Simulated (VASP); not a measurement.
Input of a VASP 6.6.1 run:

The input INCAR:

```
PREC = Accurate
ENCUT = 500
EDIFF = 1E-6
ISMEAR = 0
SIGMA = 0.2
LREAL = False
LASPH = True
NELM = 120
ALGO = Normal
ISIF = 2
LWAVE = False
LCHARG = True
GGA = PE
LELF = True
LVHAR = True
NBANDS = 43
GGA_COMPAT = False
```

The input KPOINTS:

```
regular mesh
0
Gamma
  5 5 3
```

File POSCAR:

```
Mo2W3
1.0
    4.5216461081     -0.0000000032      0.0000000000
   -2.2608230513      3.9158603982      0.0000000000
    0.0000000000      0.0000000000      7.2085224390
Mo W
2 3
Direct
    0.3333333333      0.6666666667      0.0000000000
    0.6666666667      0.3333333333      0.0000000000
    0.0000000000      0.0000000000      0.6610508503
    0.0000000000      0.0000000000      0.3389491497
    0.0000000000      0.0000000000      0.0000000000
```

Potentials or basis: VASP PAW PBE potentials, release 64 (Mo_sv, W_sv).

Command:

```sh
$ cat potpaw_PBE.64/Mo_sv/POTCAR potpaw_PBE.64/W_sv/POTCAR > POTCAR
$ mpirun -np 1 vasp_std > vasp.out
```

(1) What does it give for the band gap on the k mesh?

(2) What does it give for the largest force?

Results:

(1) zero (bands 35 and 36 overlap by 0.99 eV).

(2) 0.087 eV/Å.

Caveat: spin-orbit coupling is left out, which moves the levels of the heavy elements.

Run time: the PBE single point behind this (5 atoms in its input) took 1.7 min of wall time on one MPI rank of Intel Xeon 8481C. The host was shared with other jobs, which can slow a run.
